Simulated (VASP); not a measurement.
Ga2O3, 10 atoms in the cell. It takes space group C2/m (No. 12, monoclinic). The conventional cell has a = 12.214 Å, b = 3.037 Å, c = 5.798 Å, α = 90.00°, β = 103.83°, γ = 90.00°. Within 2.4 Å of Ga (site symmetry m) lie 4 O at 1.84 to 1.87 Å. Ga (site symmetry m) has 6 O at 1.94 to 2.07 Å within 2.6 Å. Within 2.4 Å of O (site symmetry m) lie 3 Ga at 1.84 to 1.95 Å. Within 2.5 Å of O (site symmetry m) lie 4 Ga at 1.87 to 2.07 Å. O (site symmetry m) has 3 Ga at 1.84 to 1.94 Å within 2.4 Å. 

```yaml
Program: VASP 6.6.1
Task: electric field gradients
Functional: PBEsol
Potentials_or_basis: VASP PAW PBE potentials, release 64 (Ga_d, O)
Cutoff: 520 eV
k_mesh: 10 × 10 × 6
Occupations: fermi-dirac, width 0.02 eV
Spin: no spin polarisation
Dipole_correction: no
Further_INCAR_settings: ALGO = Normal; EDIFF = 1e-08; NBANDS = 55
```

Potentials or basis: VASP PAW PBE potentials, release 64 (Ga_d, O).

Run with:

```bash
$ cat potpaw_PBE.64/Ga_d/POTCAR potpaw_PBE.64/O/POTCAR > POTCAR
$ mpirun -np 4 vasp_std > vasp.out
```

Hardware: 4 MPI ranks on Intel(R) Xeon(R) 6975P-C (Granite Rapids), with other jobs on the host.

Q: How long does it take, and how much memory?

A: It took 5.2 min on 4 MPI ranks on Intel(R) Xeon(R) 6975P-C (Granite Rapids) (shared host), peak memory 0.81 GiB a rank. Counts: scf iterations 17, k points 172.
